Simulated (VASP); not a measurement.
Input of a VASP 6.6.1 run:

File POSCAR:

```
MgSe
1.0
    0.0000000000      2.9735406511      2.9735406511
    2.9735406511      0.0000000000      2.9735406511
    2.9735406511      2.9735406511      0.0000000000
Mg Se
1 1
Direct
    0.0000000000      0.0000000000      0.0000000000
    0.2500000000      0.2500000000      0.2500000000
```

Contents of INCAR.step1:

```
ALGO = Normal
EDIFF = 1E-5
ENCUT = 660
GGA = PE
GGA_COMPAT = False
ISMEAR = 0
LASPH = True
LCHARG = False
LREAL = False
LWAVE = True
NBANDS = 11
NELM = 120
PREC = Accurate
SIGMA = 0.01
```

File INCAR.step2:

```
ALGO = Normal
EDIFF = 1E-6
ENCUT = 660
GGA_COMPAT = False
ISIF = 2
ISMEAR = 0
ISTART = 1
LASPH = True
LCHARG = False
LMIXTAU = True
LREAL = False
LWAVE = False
METAGGA = R2SCAN
NBANDS = 11
NELM = 120
PREC = Accurate
SIGMA = 0.01
```

File KPOINTS:

```
k-points
0
Gamma
  4 4 4
```

Potentials or basis: VASP PAW PBE potentials, release 64 (Mg, Se).

The run is started by

```bash
$ cat potpaw_PBE.64/Mg/POTCAR potpaw_PBE.64/Se/POTCAR > POTCAR
$ cp INCAR.step1 INCAR
$ mpirun -np 1 vasp_std > vasp.out
$ cp INCAR.step2 INCAR
$ mpirun -np 1 vasp_std > vasp.out
```

**Question.** Predict the pressure.

**Answer.** -0.1 GPa.

**Question.** What does it give for the band gap on the k mesh?

**Answer.** 3.31 eV, direct.

Caveat: the k points lie up to 0.46 Å⁻¹ apart; the PAW data sets were made with another functional, which shifts forces and pressure a little. r2SCAN opens gaps a little over a GGA but as a rule still falls short of measured ones.

Timing: the r2SCAN single point behind this (2 atoms in its input) needed 1.8 min on one MPI rank of AMD EPYC 7R13. The host was shared with other jobs.
